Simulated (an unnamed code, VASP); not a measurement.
Given: the input of a run of VASP 6.6.1 on SnTe.

File POSCAR:

```
SnTe
1.0
    0.0000000000      3.5623407469      3.5623407469
    3.5623407469      0.0000000000      3.5623407469
    3.5623407469      3.5623407469      0.0000000000
Te Sn
1 1
Direct
    0.2500000000      0.2500000000      0.2500000000
    0.0000000000      0.0000000000      0.0000000000
```

File INCAR.step1:

```
PREC = Accurate
ENCUT = 520
EDIFF = 1E-5
ISMEAR = -1
SIGMA = 0.05
LREAL = False
LASPH = True
NELM = 60
ALGO = Normal
ISIF = 2
LWAVE = True
LCHARG = False
GGA = PE
NBANDS = 17
```

The input INCAR.step2:

```
PREC = Accurate
ENCUT = 520
EDIFF = 1E-7
ISMEAR = -1
SIGMA = 0.05
LREAL = False
LASPH = True
NELM = 60
ALGO = Normal
ISIF = 2
LWAVE = False
LCHARG = False
GGA = PE
LHFCALC = True
AEXX = 0.25
PRECFOCK = Normal
ISTART = 1
NBANDS = 17
```

Contents of KPOINTS:

```
regular mesh
0
Gamma
  4 4 4
```

Potentials or basis: VASP PAW PBE potentials, release 64 (Te, Sn_d).

Run with:

```sh
$ cat potpaw_PBE.64/Te/POTCAR potpaw_PBE.64/Sn_d/POTCAR > POTCAR
$ cp INCAR.step1 INCAR
$ mpirun -np 1 vasp_std > vasp.out
$ cp INCAR.step2 INCAR
$ mpirun -np 1 vasp_std > vasp.out
```

**Question.** Translate it to the unnamed code. Potentials there: unnamed-code PAW.

**Answer.** As run (the cutoff follows the program's own potentials):

File input.yaml:

```yaml
crystal:
  lattice:
    - [0.0, 3.5623407469, 3.5623407469]
    - [3.5623407469, 0.0, 3.5623407469]
    - [3.5623407469, 3.5623407469, 0.0]
  atoms:
    - { symbol: Te, position: [0.25, 0.25, 0.25] }
    - { symbol: Sn, position: [0.0, 0.0, 0.0] }
hamiltonian:
  xc: pbe0
  pseudopotentials: { kind: paw }
kpoints:
  mp_grid: { grid: [4, 4, 4] }
scf:
  occupations: { method: fermi_dirac, width: 0.05 }
output:
  forces: true
  stress: true
  eigenvalues: true
```

Potentials or basis: unnamed-code PAW.

Command:

```sh
$ dft run input.yaml --threads 2 --pin off --max-ram 5632MiB --backend cpu --events-out ev --progress --plain --runs-dir out
```

Both were run:

|  | VASP | unnamed code | unnamed code less VASP |
| --- | --- | --- | --- |
| gap on the k mesh at the Fermi level (eV) | 0.84 | 0.81 | -0.031 |
| least direct gap on the mesh (eV) | 1.74 | 1.73 | -0.016 |
| pressure (GPa) | 0.3 | 0.5 | +0.23 |

VASP's potentials hold 20 valence electrons a cell and the unnamed code's 30, so a difference there can come from the potentials and not from the codes.

Neither program's run includes spin-orbit coupling.

Run times:

- unnamed code: 146 s of wall time on 2 threads of an Intel Xeon at 2.5 GHz (Skylake/Cascade Lake), started by `dft run input.yaml --threads 2 --pin off --max-ram 5632MiB --backend cpu --events-out ev --progress --plain --runs-dir out`.

Each run was timed once on a host shared with other jobs, which can slow it. A run may also have computed things that aren't shown. The unnamed code was a development build.
